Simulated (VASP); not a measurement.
Wanted: the native input for a VASP 6.6.1 run.

```
Task                   : relaxation of shape and atoms at fixed volume
Functional             : LDA
Potentials or basis    : VASP PAW LDA potentials, release 64 (Sn_d)
Cutoff                 : 600 eV
k mesh                 : 16 × 16 × 16
Occupations            : gaussian, width 0.1 eV
Spin                   : no spin polarisation
Dipole correction      : no
Further INCAR settings : ALGO = Fast; EDIFF = 1e-06; IBRION = 2; EDIFFG = -0.01; NSW = 50; ISIF = 4
```

The structure of Sn lies in POSCAR:

```
Sn
1.0
   -2.9229753448      2.9229753448      1.5769468973
    2.9229753448     -2.9229753448      1.5769468973
    2.9229753448      2.9229753448     -1.5769468973
Sn
2
Direct
    0.0000000000      0.0000000000      0.0000000000
    0.7500000000      0.2500000000      0.5000000000
```

One way to write it, as run:

INCAR

```
ALGO = Fast ; EDIFF = 1E-6
EDIFFG = -0.01 ; ENCUT = 600
GGA = CA ; IBRION = 2
ISIF = 4 ; ISMEAR = 0
LASPH = True ; LCHARG = False
LREAL = False ; LWAVE = False
NELM = 80 ; NSW = 50
PREC = Accurate ; SIGMA = 0.1
```

KPOINTS

```
k-points
0
Gamma
  16 16 16
```

Potentials or basis: VASP PAW LDA potentials, release 64 (Sn_d).

Launch:

```bash
$ cat potpaw_LDA.64/Sn_d/POTCAR > POTCAR
$ mpirun -np 1 vasp_std > vasp.out
```

It gave:

The pressure after relaxing is -1.5 GPa and the band gap on the k mesh is zero (bands 14 and 15 overlap by 4.24 eV).

Caveat: spin-orbit coupling is left out, which moves the levels of the heavy elements.

Wall time 5.4 min on 1 thread of Intel(R) Xeon(R) Platinum 8275CL CPU @ 3.00GHz (Skylake/Cascade Lake), on a shared host, peak memory 0.44 GiB.
